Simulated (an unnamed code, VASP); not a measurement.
# Two plane-wave programs on C

```
CELL_PARAMETERS angstrom
1.78014 -1.78014 0.00000
1.78014 0.00000 -1.78014
7.83262 6.40851 7.12057
ATOMIC_POSITIONS crystal
C 0.55832 0.66667 0.27087
C 0.95832 0.00000 0.10420
C 0.15832 0.33333 0.43753
C 0.35832 0.66667 0.77087
C 0.75832 0.00000 0.60420
C 0.95832 0.33333 0.93753
C 0.50832 0.66667 0.39587
C 0.90832 0.00000 0.22920
C 0.10832 0.33333 0.56253
C 0.30832 0.66667 0.89587
C 0.70832 0.00000 0.72920
C 0.30832 0.33333 0.06253
```

Alike in both runs: task single point; functional r2SCAN; k mesh 10 × 10 × 2; occupations gaussian, width 0.05 eV; no spin polarisation.

|  | VASP | unnamed code |
| --- | --- | --- |
| version | VASP 6.6.1 | unnamed code |
| potentials or method | VASP PAW PBE potentials, release 64 (C) | scalar-relativistic, plane waves, PAW |
| plane-wave cutoff (eV) | 520 | 500 |
| valence electrons in the cell | 48 | 48 |

```tsv
	VASP	unnamed code	unnamed code less VASP
gap on the k mesh at the Fermi level (eV)	none	none	-
pressure (GPa)	3.7	2.6	-1.09
traceless stress, the component that is largest in VASP (GPa)	-22.96	-23.04	-0.076
rms of the force components (eV/Å)	1.186	1.196	+0.0092
```

VASP's potentials were made for PBE, not for r2SCAN. Atom by atom the forces differ by 0.011 eV/Å (rms over components). A gap of «none» marks a metal or a gap that the smearing closes. The functional is the same, so the differences come from potentials, cutoffs and numerics.

How long it took:

|  | VASP | unnamed code |
| --- | --- | --- |
| wall time | not given | 19 s |
| run on | 1 core | 2 threads |
| processor | Intel Xeon 8259CL | Arm Neoverse V1 |
| launch command | `mpirun -np 1 vasp_std > vasp.out` | `dft run input.yaml --threads 2 --pin off --max-ram 5120MiB --backend cpu --events-out ev --progress --plain --runs-dir out` |

Each run was timed once on a host shared with other jobs, which can slow it. A run may also have computed things that aren't shown. The unnamed code was a development build. These times show the scale of the cost.
